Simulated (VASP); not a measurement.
# Sb (Fm-3m) in VASP: a series of runs

Sb is run at these levels: PBEsol; tasks: single point, relaxation of cell and atoms.

All numbers are computed with VASP 6.6.1; they aren't measurements. Logs are shortened: lines on timing, memory, paths and dates and some standing lists are left out, and cuts for length are marked.

### Step 1. The cell of the first run

Symmetry: Fm-3m, No. 225, cubic system. Conventional cell: a = 4.712 Å, b = 4.712 Å, c = 4.712 Å, α = 90.00°, β = 90.00°, γ = 90.00°. Within 4.4 Å of Sb (site symmetry m-3m) lie 12 Sb at 3.33 Å.

### Step 2. Single point, PBEsol

Input file INCAR:

```
SYSTEM = Sb
ALGO = Normal ; EDIFF = 1E-7
ENCUT = 520 ; GGA = PS
ISIF = 2 ; ISMEAR = 0
LASPH = .True. ; LCHARG = .True.
LELF = .True. ; LREAL = .False.
LVHAR = .True. ; LWAVE = .False.
NBANDS = 8 ; NELM = 60
PREC = Accurate ; SIGMA = 0.1
```

Input file KPOINTS:

```
k-points
0
Gamma
  16 16 16
  0 0 0
```

Input file POSCAR:

```
Sb
1.0
    0.0000000000      2.3559653193      2.3559653193
    2.3559653193      0.0000000000      2.3559653193
    2.3559653193      2.3559653193      0.0000000000
Sb
1
Direct
    0.0000000000      0.0000000000      0.0000000000
```

Potentials or basis: VASP PAW PBE potentials, release 64 (Sb).

Launch:

```console
$ cat potpaw_PBE.64/Sb/POTCAR > POTCAR
$ mpirun -np 1 vasp_std > vasp.out
```

OUTCAR:

```text
SYSTEM = Sb
   EDIFF = 1E-7
   ENCUT = 520
   GGA = PS
   ISIF = 2
   ISMEAR = 0
   LASPH = .True.
   LREAL = .False.
   NELM = 60
   PREC = Accurate

 ion  position               nearest neighbor table
   1  0.000  0.000  0.000-

  LATTYP: Found a face centered cubic cell.
 ALAT       =     4.7119306386

  Lattice vectors:

 A1 = (   0.0000000000,   2.3559653193,   2.3559653193)
 A2 = (   2.3559653193,   0.0000000000,   2.3559653193)
 A3 = (   2.3559653193,   2.3559653193,   0.0000000000)

Analysis of symmetry for initial positions (statically):
=====================================================================
 Subroutine PRICEL returns:
 Original cell was already a primitive cell.

 Routine SETGRP: Setting up the symmetry group for a
 face centered cubic supercell.

 Subroutine GETGRP returns: Found 48 space group operations
 (whereof 48 operations were pure point group operations)
 out of a pool of 48 trial point group operations.

The static configuration has the point symmetry O_h .

Analysis of symmetry for dynamics (positions and initial velocities):
=====================================================================
 Subroutine PRICEL returns:
 Original cell was already a primitive cell.

 Routine SETGRP: Setting up the symmetry group for a
 face centered cubic supercell.

 Subroutine GETGRP returns: Found 48 space group operations
 (whereof 48 operations were pure point group operations)
 out of a pool of 48 trial point group operations.

The dynamic configuration has the point symmetry O_h .

 Subroutine INISYM returns: Found 48 space group operations
 (whereof 48 operations are pure point group operations),
 and found     1 'primitive' translations

----------------------------------------------------------------------------------------

                                     Primitive cell

  volume of cell :      26.1539

  direct lattice vectors                    reciprocal lattice vectors
     0.000000000  2.355965319  2.355965319    -0.212227233  0.212227233  0.212227233
     2.355965319  0.000000000  2.355965319     0.212227233 -0.212227233  0.212227233
     2.355965319  2.355965319  0.000000000     0.212227233  0.212227233 -0.212227233

  length of vectors
     3.331838107  3.331838107  3.331838107     0.367588350  0.367588350  0.367588350

  position of ions in fractional coordinates (direct lattice)
     0.000000000  0.000000000  0.000000000

  ion indices of the primitive-cell ions
   primitive index   ion index
                 1           1

[... 70 lines left out ...]
   NELM   =     60;   NELMIN=  2; NELMDL= -5     # of ELM steps
   EDIFF  = 0.1E-06   stopping-criterion for ELM
   LREAL  =      F    real-space projection
   EDIFFG = 0.1E-05   stopping-criterion for IOM
   NSW    =      0    number of steps for IOM
   IBRION =     -1    ionic relax: 0-MD 1-quasi-New 2-CG
   NFREE  =      0    steps in history (QN), initial steepest desc. (CG)
   ISIF   =      2    stress and relaxation
   ISYM   =      2    0-nonsym 1-usesym 2-fastsym
   POTIM  = 0.5000    time-step for ionic-motion
   TEBEG  =    0.0;   TEEND  =   0.0 temperature during run
   PSTRESS=    0.0 pullay stress
   NELECT =       5.0000    total number of electrons
   NUPDOWN=      -1.0000    fix difference up-down
   EMIN   =  10.00;   EMAX   =-10.00  energy-range for DOS
   EFERMI =   0.00;   METHOD = LEGACY
   ISMEAR =     0;   SIGMA  =   0.10  broadening in eV -4-tet -1-fermi 0-gaus
   EFERMI_NEDOS =   21; number of points for ismear=-14 and -15
   IALGO  =     38    algorithm
   IMIX   =      4    mixing-type and parameters
     AMIX     =   0.40;   BMIX     =  1.00
     AMIX_MAG =   1.60;   BMIX_MAG =  1.00
  volume/ion in A,a.u.               =      26.15       176.50
  Fermi-wavevector in a.u.,A,eV,Ry     =   0.943089  1.782179 12.101247  0.889417
  Thomas-Fermi vector in A             =   2.070762
   LORBIT       =      0    0 simple, 1 ext, 2 COOP (PROOUT), +10 PAW based schemes
   GGA     = PS    functional components
   LHFCALC =     F    Hartree Fock is set to
   AEXX    =    0.0000 exact exchange contribution
   IVDW    =     0    specifies the selected vdW correction
   LEPSILON=     F    determine dielectric tensor
   LRPA    =     F    only Hartree local field effects (RPA)
 non-spin polarized calculation
 Gauss-broadening in eV      SIGMA  =   0.10
  energy-cutoff  :      520.00
  volume of cell :       26.15
 maximum number of plane-waves:       725
 NGX is ok and might be reduce to    28
   NGX = 13   NGY = 13   NGZ = 13

 number of electron       5.0000000 magnetization

 Free energy of the ion-electron system (eV)
  ---------------------------------------------------
  ext. energy  EPLUGINS =         0.00000000
  ---------------------------------------------------
  free energy    TOTEN  =        -4.29553516 eV

  energy without entropy =       -4.29089657  energy(sigma->0) =       -4.29321587

 E-fermi :   8.7353     XC(G=0): -10.4605

 val. band max:        8.7329809649   @ k =   0.5000   0.2500   0.0625
 cond. band min:       8.7556700046   @ k =   0.4375   0.3125   0.0625
 fundamental gap:      0.0226890397
 Fermi energy:         8.7353383752

 k-point     1 :       0.0000    0.0000    0.0000
  band No.  band energies     occupation
      1      -4.4090      2.00000
      2      14.2916      0.00000
      3      14.2916      0.00000
      4      14.2916      0.00000
      5      18.8484      0.00000
      6      18.8484      0.00000
      7      18.8484      0.00000
      8      19.0121      0.00000
[... 243 lines left out ...]
 k-point    24 :      -0.0625    0.0625    0.0000
  band No.  band energies     occupation
      1      -4.1970      2.00000
      2      12.7795      0.00000
      3      13.3426      0.00000
      4      14.3199      0.00000
      5      17.8181      0.00000
      6      18.9946      0.00000
      7      19.5103      0.00000
      8      21.3863      0.00000

 [... further k-points ...]
[... 5 lines left out ...]
  --------------------------------------------------------------------------------------
  -------------------------------------------------------------------------------------
  Total        0.0058218      0.0058218      0.0058218     -0.0000000      0.0000000     -0.0000000
  in kB        0.3566396      0.3566396      0.3566396     -0.0000000      0.0000000     -0.0000000
  external PRESSURE =       0.3566396 kB  Pullay stress =       0.0000000 kB

 VOLUME and BASIS-vectors are now :
 -----------------------------------------------------------------------------
  energy-cutoff  :      520.00
  volume of cell :       26.15
      direct lattice vectors                 reciprocal lattice vectors
     0.000000000  2.355965319  2.355965319    -0.212227233  0.212227233  0.212227233
     2.355965319  0.000000000  2.355965319     0.212227233 -0.212227233  0.212227233
     2.355965319  2.355965319  0.000000000     0.212227233  0.212227233 -0.212227233

 POSITION                                       TOTAL-FORCE (eV/Angst)
 -----------------------------------------------------------------------------------
      0.00000      0.00000      0.00000        -0.000000      0.000000      0.000000
 -----------------------------------------------------------------------------------
    total drift:                                0.000000      0.000000      0.000000

  FREE ENERGIE OF THE ION-ELECTRON SYSTEM (eV)
  ---------------------------------------------------
  free  energy   TOTEN  =        -4.2955351632 eV

  energy  without entropy=       -4.2908965690  energy(sigma->0) =       -4.29321587
```

OSZICAR:

```text
N       E                     dE             d eps       ncg     rms          rms(c)
DAV:   1     0.441235170764E+01    0.44124E+01   -0.16625E+03  2320   0.411E+02
DAV:   2    -0.420821687762E+01   -0.86206E+01   -0.83590E+01  3264   0.519E+01
DAV:   3    -0.430276699258E+01   -0.94550E-01   -0.93981E-01  2784   0.600E+00
DAV:   4    -0.430302462338E+01   -0.25763E-03   -0.25762E-03  3664   0.392E-01
DAV:   5    -0.430302510918E+01   -0.48580E-06   -0.48628E-06  2912   0.106E-02    0.172E+00
DAV:   6    -0.429821153312E+01    0.48136E-02   -0.21076E-03  2784   0.217E-01    0.983E-01
DAV:   7    -0.429554169863E+01    0.26698E-02   -0.42594E-03  2576   0.308E-01    0.413E-02
DAV:   8    -0.429553520412E+01    0.64945E-05   -0.41474E-05  3304   0.520E-02    0.695E-03
DAV:   9    -0.429553516323E+01    0.40897E-07   -0.40948E-07  3336   0.486E-03
   1 F= -.42955352E+01 E0= -.42932159E+01  d E =-.463859E-02
```

It took 11 s on 1 thread of Intel Xeon 6975P-C (Granite Rapids), shared host; peak memory 0.17 GiB.

Results:

| Item | Value |
| --- | --- |
| Free energy | -4.2955 eV |
| Pressure | 0.0 GPa |

Levels at points of the mesh, in eV from the Fermi level:
| k point | band 1 | band 2 | band 3 | band 4 | band 5 |
| --- | --- | --- | --- | --- | --- |
| (0.00, 0.00, 0.00) | -13.14 | 5.56 | 5.56 | 5.56 | 10.11 |
| (0.50, 0.00, 0.00) | -9.22 | -5.99 | 3.80 | 3.80 | 8.40 |
| (0.50, 0.50, 0.00) | -7.52 | -5.06 | 0.41 | 0.41 | 4.18 |

Caveat: the PAW data sets were made with another functional, which shifts forces and pressure a little; spin-orbit coupling is left out, which moves the levels of the heavy elements.

### Step 3. Relaxation of cell and atoms, PBEsol

This run uses another cell than the first one, of 26.22 Å³/atom, 1.003 times its volume.

Input file INCAR:

```
PREC = Accurate
ENCUT = 600
EDIFF = 1E-6
ISMEAR = 0
SIGMA = 0.1
LREAL = F
LASPH = T
NELM = 80
ALGO = Normal
ISIF = 3
LWAVE = F
LCHARG = F
GGA = PS
IBRION = 2
NSW = 80
EDIFFG = -0.01
```

Input file KPOINTS:

```
Automatic mesh
0
Gamma
  16 16 16
```

Input file POSCAR:

```
Sb
1.0
    0.0000000000      2.3579839808      2.3579839808
    2.3579839808      0.0000000000      2.3579839808
    2.3579839808      2.3579839808      0.0000000000
Sb
1
Direct
    0.0000000000      0.0000000000      0.0000000000
```

Potentials or basis: VASP PAW PBE potentials, release 64 (Sb).

Launch:

```console
$ cat potpaw_PBE.64/Sb/POTCAR > POTCAR
$ mpirun -np 1 vasp_std > vasp.out
```

Wall time 15 s (1 thread of Intel Xeon 6975P-C (Granite Rapids), shared host); peak memory 0.17 GiB.

The run converged. Its results:

| Item | Value |
| --- | --- |
| Free energy | -4.2956 eV |
| Relaxed volume | 26.17 Å³/atom |
| Relaxed cell | a = 3.332 Å, b = 3.332 Å, c = 3.332 Å, α = 60.00°, β = 60.00°, γ = 60.00° |
| Space group after relaxing (to 0.05 Å) | Fm-3m (No. 225) |
| Energy gained by relaxing | 0.0 meV/atom |
| Ionic steps | 3 |
| Pressure after relaxing | 0.0 GPa |

Final structure:
```xyz
1
Lattice="0.0000 2.3564 2.3564 2.3564 0.0000 2.3564 2.3564 2.3564 0.0000" Properties=species:S:1:pos:R:3 pbc="T T T"
Sb    0.0000    0.0000    0.0000
```

Levels at points of the mesh, in eV from the Fermi level:
```tsv
k point	band 1	band 2	band 3	band 4	band 5	band 6
(0.00, 0.00, 0.00)	-13.14	5.55	5.55	5.55	10.11	10.11
(0.50, 0.00, 0.00)	-9.22	-5.99	3.79	3.79	8.40	9.22
(0.50, 0.50, 0.00)	-7.52	-5.06	0.41	0.41	4.18	4.63
```

Caveat: the PAW data sets were made with another functional, which shifts forces and pressure a little; spin-orbit coupling is left out, which moves the levels of the heavy elements.
